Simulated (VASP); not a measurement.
# WSe2: single point with PBEsol+D3(BJ)

System: WSe2, a slab with vacuum.

```
W Se
1.0
     3.31794    0.00000    0.00000
    -1.65897    2.87342    0.00000
     0.00000    0.00000   16.65814
W Se
1 2
Direct
  0.98116 0.98116 0.00000
  0.33333 0.66667 0.09979
  0.33333 0.66667 0.90021
```

This cell differs from its parent crystal: all W atoms moved +0.062 Å, as atom 1 towards its neighbour atom 1 (W) at 3.318 Å.

- Program: VASP 6.6.1
- Task: single point
- Functional: PBEsol
- Dispersion: D3(BJ)
- Potentials or basis: VASP PAW PBE potentials, release 64 (W_sv, Se)
- Cutoff: 520 eV
- k mesh: 12 × 12 × 2
- Occupations: gaussian, width 0.05 eV
- Spin: no spin polarisation
- Dipole correction: no
- Further INCAR settings: ALGO = Normal; EDIFF = 1e-06; NBANDS = 20

```yaml
Largest_force: 1.143 eV/Å
Band_gap_on_the_k_mesh: 1.51 eV
Dispersion_energy_per_atom: -0.280 eV
```

Forces in eV/Å, atoms in the order of the input:
```
W    0.589  0.980  0.000
Se  -0.295 -0.490 -0.090
Se  -0.295 -0.490  0.090
```

Levels at points of the mesh, in eV from the valence-band top:
| k point | band 9 | band 10 | band 11 | band 12 | band 13 | band 14 | band 15 | band 16 | band 17 | band 18 |
| --- | --- | --- | --- | --- | --- | --- | --- | --- | --- | --- |
| (0.00, 0.00, 0.00) | -2.35 | -2.10 | -1.51 | -1.01 | -0.27 | 2.62 | 2.98 | 3.23 | 3.25 | 4.31 |
| (0.50, 0.00, 0.00) | -4.10 | -2.94 | -2.17 | -1.13 | -0.87 | 2.30 | 2.73 | 3.82 | 4.36 | 4.42 |
| (0.00, 0.50, 0.00) | -4.24 | -3.11 | -1.96 | -1.07 | -0.81 | 2.38 | 2.74 | 3.53 | 4.30 | 4.51 |
| (0.50, 0.50, 0.00) | -4.17 | -3.02 | -2.06 | -1.20 | -0.73 | 2.34 | 2.74 | 3.59 | 4.33 | 4.53 |
| (0.00, 0.00, 0.50) | -2.35 | -2.10 | -1.51 | -1.01 | -0.27 | 2.62 | 2.98 | 3.23 | 3.25 | 4.37 |
| (0.50, 0.00, 0.50) | -4.10 | -2.94 | -2.17 | -1.13 | -0.87 | 2.30 | 2.73 | 3.82 | 4.36 | 4.42 |
| (0.00, 0.50, 0.50) | -4.24 | -3.11 | -1.96 | -1.07 | -0.81 | 2.38 | 2.74 | 3.53 | 4.30 | 4.51 |
| (0.50, 0.50, 0.50) | -4.17 | -3.02 | -2.06 | -1.20 | -0.73 | 2.34 | 2.74 | 3.59 | 4.33 | 4.53 |

Run time: 18 min on 1 thread of Intel Xeon 8259CL, with other jobs on the host, peak memory 0.64 GiB.

Caveat: the cell differs from its parent crystal (all W atoms moved +0.062 Å, as atom 1 towards its neighbour atom 1 (W) at 3.318 Å); there is no dipole correction, which matters where the two faces differ; the PAW data sets were made with another functional, which shifts forces and pressure a little; spin-orbit coupling is left out, which moves the levels of the heavy elements.
